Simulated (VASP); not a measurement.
# GaC4: relaxation of cell and atoms with PBE

The system is GaC4.

```
Ga C
1.0
    -2.55804    2.55804    2.55804
     2.55804   -2.55804    2.55804
     2.55804    2.55804   -2.55804
Ga C
1 4
Cartesian
  0.0000 0.0000 0.0000
  1.2790 1.2790 1.2790
  -1.2790 1.2790 1.2790
  1.2790 1.2790 -1.2790
  1.2790 -1.2790 1.2790
```

The cell was generated, and may not be a known phase.

- Program: VASP 6.6.1
- Task: relaxation of cell and atoms
- Functional: PBE
- Potentials or basis: VASP PAW PBE potentials, release 64 (Ga_d, C)
- Cutoff: 600 eV
- k mesh: 6 × 6 × 6
- Occupations: gaussian, width 0.1 eV
- Spin: no spin polarisation
- Dipole correction: no
- Further INCAR settings: ALGO = Normal; EDIFF = 1e-07; IBRION = 2; EDIFFG = -0.04; NSW = 90; ISIF = 3

The relaxed volume is 10.45 Å³/atom and the relaxed cell is a = 4.079 Å, b = 4.079 Å, c = 4.079 Å, α = 109.47°, β = 109.47°, γ = 109.47°. The space group after relaxing (to 0.1 Å) is Im-3m (No. 229) and the energy gained by relaxing is 216.9 meV/atom. The ionic steps are 3 and the pressure after relaxing is 0.0 GPa. The band gap on the k mesh is zero (an odd number of electrons rules out a gap without spin polarisation).

Step by step:
```csv
step,energy change (eV),largest force (eV/Å),pressure (GPa),volume (Å³)
1,0.0000,0.0000,-19.18,66.95
2,-1.0837,0.0000,-0.87,52.59
3,-1.0847,0.0000,-0.03,52.25
```

Final structure:
```yaml
crystal:
  lattice:
    - [-2.35504, 2.35504, 2.35504]
    - [2.35504, -2.35504, 2.35504]
    - [2.35504, 2.35504, -2.35504]
  atoms:
    - { symbol: Ga, position: [0.00000, 0.00000, 0.00000] }
    - { symbol: C, position: [0.50000, 0.50000, 0.50000] }
    - { symbol: C, position: [0.50000, 0.00000, 0.00000] }
    - { symbol: C, position: [0.00000, 0.00000, 0.50000] }
    - { symbol: C, position: [0.00000, 0.50000, 0.00000] }
```

Levels at points of the mesh, in eV from the Fermi level:
| k point | band 11 | band 12 | band 13 | band 14 | band 15 | band 16 | band 17 | band 18 |
| --- | --- | --- | --- | --- | --- | --- | --- | --- |
| (0.00, 0.00, 0.00) | -5.50 | -5.50 | -2.83 | -2.83 | -2.83 | 2.39 | 3.24 | 3.24 |
| (0.50, 0.00, 0.00) | -4.70 | -1.49 | -0.74 | -0.33 | 0.18 | 0.72 | 0.85 | 1.46 |
| (0.50, 0.50, 0.50) | -5.31 | -3.84 | -1.06 | -1.06 | -1.06 | 4.38 | 4.38 | 4.38 |

It took 88 s on 1 thread of Intel Xeon 8481C, with other jobs on the host, peak memory 0.22 GiB.

Caveat: the volume moved by over 15 % at a fixed basis, so the end points are rough; an odd number of electrons without spin polarisation forces a metal; a magnetic or distorted state may lie lower.
